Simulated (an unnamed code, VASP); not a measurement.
**ScSbSe3 in VASP and in the unnamed code**

```xyz
5
Lattice="4.0019 0.0000 0.0000 0.0000 4.0019 0.0000 0.0000 0.0000 8.2715" Properties=species:S:1:pos:R:3 pbc="T T T"
Sc    2.0009    2.0009    0.0000
Sb    0.0000    0.0000    0.0000
Se    0.0000    0.0000    2.8515
Se    0.0000    0.0000    5.4200
Se    2.0009    2.0009    4.1357
```

Alike in both runs: functional PBE; k mesh 10 × 10 × 6; occupations gaussian, width 0.1 eV; no spin polarisation.

The unnamed code relaxed the structure, and its values are those at the end. VASP's run is a single point on that final structure, the one shown.

```csv
,VASP,unnamed code
version,VASP 6.6.1,unnamed code
potentials or method,"VASP PAW PBE potentials, release 64 (Sc_sv, Sb, Se)","scalar-relativistic, plane waves, PAW"
plane-wave cutoff (eV),520,420
valence electrons in the cell,34,74
```

|  | VASP | unnamed code | unnamed code less VASP |
| --- | --- | --- | --- |
| gap on the k mesh at the Fermi level (eV) | none | none | - |
| pressure (GPa) | 0.0 | 0.0 | -0.03 |

A gap of «none» marks a metal or a gap that the smearing closes. The functional is the same, so the differences come from potentials, cutoffs and numerics. VASP's potentials hold 34 valence electrons a cell and the unnamed code's 74, so a difference there can come from the potentials and not from the codes.

Spin-orbit coupling is off throughout.

Run times:

|  | VASP | unnamed code |
| --- | --- | --- |
| wall time | not given | 234 s |
| run on | 1 core | 1 thread |
| processor | virtual AMD Turin | Arm Neoverse V1 |
| launch command | `mpirun -np 1 vasp_std > vasp.out` | `dft run input.yaml --threads 1 --pin off --max-ram 2560MiB --backend cpu --events-out ev --progress --plain --runs-dir out` |

Each run was timed once on a host shared with other jobs, which can slow it. The unnamed code's time covers its whole relaxation, of 6 steps. The unnamed code was a development build.
